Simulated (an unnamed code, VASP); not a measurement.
# LaOs3: VASP beside the unnamed code

```
La Os
1.0
     4.14707    0.00000    0.00000
     0.00000    4.14707    0.00000
     0.00000    0.00000    4.14707
La Os
1 3
Direct
  0.00000 0.00000 0.01206
  0.00000 0.50000 0.50000
  0.50000 0.50000 0.00000
  0.50000 0.00000 0.50000
```

Alike in both runs: task single point; functional PBE; k mesh 8 × 8 × 8; occupations gaussian, width 0.05 eV; no spin polarisation.

```csv
,VASP,unnamed code
version,VASP 6.6.1,unnamed code
potentials or method,"VASP PAW PBE potentials, release 64 (La, Os)","scalar-relativistic, plane waves, PAW"
plane-wave cutoff (eV),520,420
valence electrons in the cell,35,59
```

```tsv
	VASP	unnamed code	unnamed code less VASP
gap on the k mesh at the Fermi level (eV)	none	none	-
pressure (GPa)	0.1	0.0	-0.08
rms of the force components (eV/Å)	0.208	0.205	-0.0039
```

Atom by atom the forces differ by 0.004 eV/Å (rms over components). A gap of «none» marks a metal or a gap that the smearing closes. With one functional, cell and mesh, what is left measures potentials, basis and numerics. VASP's potentials hold 35 valence electrons a cell and the unnamed code's 59, so a difference there can come from the potentials and not from the codes.

Spin-orbit coupling is off throughout.

Time and hardware:

- unnamed code: 6.6 s of wall time on 2 threads of an Arm Neoverse V2, started by `dft run input.yaml --threads 2 --pin off --max-ram 2662MiB --backend cpu --events-out ev --progress --plain --runs-dir out`.

Each run was timed once on a shared host, so it is rough. A run may also have computed things that aren't shown. The unnamed code was a development build. These times show the scale of the cost.
